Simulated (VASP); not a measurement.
# CeO2 (P-3m1) in VASP: further runs, part 2 of 2

VASP 6.6.1. The steps go on from the part before.

## (3) Vibrations by perturbation theory, PBEsol

The input, INCAR:

```
SYSTEM = CeO2
PREC = Accurate
ENCUT = 520
EDIFF = 1E-8
ISMEAR = 0
SIGMA = 0.05
LREAL = .FALSE.
LASPH = .TRUE.
NELM = 80
ALGO = Normal
ISIF = 2
LWAVE = .FALSE.
LCHARG = .FALSE.
GGA = PS
NBANDS = 19
IBRION = 8
NSW = 1
```

The input, KPOINTS:

```
Automatic mesh
0
G
  9 9 6
  0 0 0
```

The input, POSCAR:

```
CeO2
1.0
    3.5821223950      0.0000000000      0.0000000000
   -1.7910611975      3.1022089935      0.0000000000
    0.0000000000      0.0000000000      5.1465076857
Ce O
1 2
Direct
    0.0000000000      0.0000000000      0.0000000000
    0.3333333333      0.6666666667      0.1731550797
    0.6666666667      0.3333333333      0.8268449203
```

Potentials or basis: VASP PAW PBE potentials, release 64 (Ce, O).

Launch:

```console
> cat potpaw_PBE.64/Ce/POTCAR potpaw_PBE.64/O/POTCAR > POTCAR
> mpirun -np 1 vasp_std > vasp.out
```

OUTCAR:

```text
SYSTEM = CeO2
   PREC = Accurate
   ENCUT = 520
   EDIFF = 1E-8
   ISMEAR = 0
   LREAL = .FALSE.
   LASPH = .TRUE.
   NELM = 80
   ISIF = 2
   GGA = PS
   IBRION = 8
   NSW = 1

 ion  position               nearest neighbor table
   1  0.000  0.000  0.000-   2 2.25   3 2.25   2 2.25   3 2.25   3 2.25   2 2.25
   2  0.333  0.667  0.173-   1 2.25   1 2.25   1 2.25
   3  0.667  0.333  0.827-   1 2.25   1 2.25   1 2.25

  LATTYP: Found a hexagonal cell.
[... 808 lines left out ...]
  2Z    -0.000000    0.000000    5.974057   -0.000000    0.000000   -8.530300    0.000000    0.000000    2.556244
  3X     4.270956    0.000000    0.000000    1.319522   -0.000000    0.000000   -5.590478    0.000000    0.000000
  3Y     0.000000    4.270956    0.000000    0.000000    1.319522    0.000000    0.000000   -5.590478    0.000000
  3Z    -0.000000    0.000000    5.974057    0.000000    0.000000    2.556244   -0.000000    0.000000   -8.530300

 Eigenvectors and eigenvalues of the dynamical matrix
 ----------------------------------------------------

   1 f  =   13.013342 THz    81.765237 2PiTHz  434.078351 cm-1    53.818832 meV
             X         Y         Z           dx          dy          dz
      0.000000  0.000000  0.000000    -0.000000    0.000000    0.000000
     -0.000000  2.068139  0.891144    -0.000000    0.000000   -0.707107
      1.791061  1.034070  4.255364     0.000000   -0.000000    0.707107
[... 43 lines left out ...]
   9 f/i=    0.383939 THz     2.412358 2PiTHz   12.806817 cm-1     1.587842 meV
             X         Y         Z           dx          dy          dz
      0.000000  0.000000  0.000000     0.883383    0.000765   -0.000000
     -0.000000  2.068139  0.891144     0.331387    0.000287   -0.000000
      1.791061  1.034070  4.255364     0.331387    0.000287   -0.000000

--------------------------------------------------------------------------------------------------------

 ELASTIC MODULI CONTR FROM IONIC RELAXATION (kBar)
 Direction    XX          YY          ZZ          XY          YZ          ZX
 --------------------------------------------------------------------------------
 XX        -489.9648   -467.9277   -483.9882     -0.0000    -56.0965     -0.0000
 YY        -467.9277   -489.9648   -483.9882     -0.0000     56.0965     -0.0000
 ZZ        -483.9882   -483.9882   -489.0833     -0.0000     -0.0000     -0.0000
 XY          -0.0000     -0.0000     -0.0000    -11.0185     -0.0000    -59.1434
 YZ         -56.0965     56.0965     -0.0000     -0.0000   -285.5938     -0.0000
 ZX          -0.0000     -0.0000     -0.0000    -59.1434     -0.0000   -317.4605
 --------------------------------------------------------------------------------
```

stdout:

```text
POSCAR found type information on POSCAR CeO
 POSCAR found :  2 types and       3 ions
 scaLAPACK will be used
 -----------------------------------------------------------------------------
|                                                                             |
|                                                                             |
|     You enforced a specific xc type in the INCAR file but a different       |
|     I HOPE YOU KNOW WHAT YOU ARE DOING!                                     |
|                                                                             |
 -----------------------------------------------------------------------------

 LDA part: xc-table for (Slater+PW92), standard interpolation
 POSCAR, INCAR and KPOINTS ok, starting setup
 FFT: planning ... GRIDC
 FFT: planning ... GRID_SOFT
 FFT: planning ... GRID
 WAVECAR not read
 entering main loop
 Linear response reoptimize wavefunctions to high precision
 Linear response DOF=           4
 Linear response progress:
 first order change of Fermi-energy  -0.61424E-03
 force on displaced ion       1 direction 1 : -10.466   0.000   0.000
 Linear response progress:
 first order change of Fermi-energy  -0.36300E-02
 force on displaced ion       1 direction 3 :   0.000  -0.000 -13.445
 Linear response progress:
 first order change of Fermi-energy  -0.65823E-04
 force on displaced ion       2 direction 1 :  -5.590   0.000   0.002
 Linear response progress:
 first order change of Fermi-energy  -0.16839E+01
 force on displaced ion       2 direction 3 :  -0.000  -0.000  -8.530
 Linear response finished
```

Run time: 20 min. Hardware: 1 thread of Intel Xeon Platinum 8488C (Sapphire Rapids), shared host; peak memory 0.78 GiB.

What came out:

* Highest phonon frequency at Γ, LO-TO splitting left out: 434 cm⁻¹

Phonon frequencies in cm⁻¹ (negative: imaginary):
```tsv
q point	frequencies
(0.000, 0.000, 0.000)	-13 -13 -9 305 305 343 343 357 434
```

Caveat: some modes are imaginary; spin-orbit coupling is left out, which moves the levels of the heavy elements; the run has no spin polarisation.
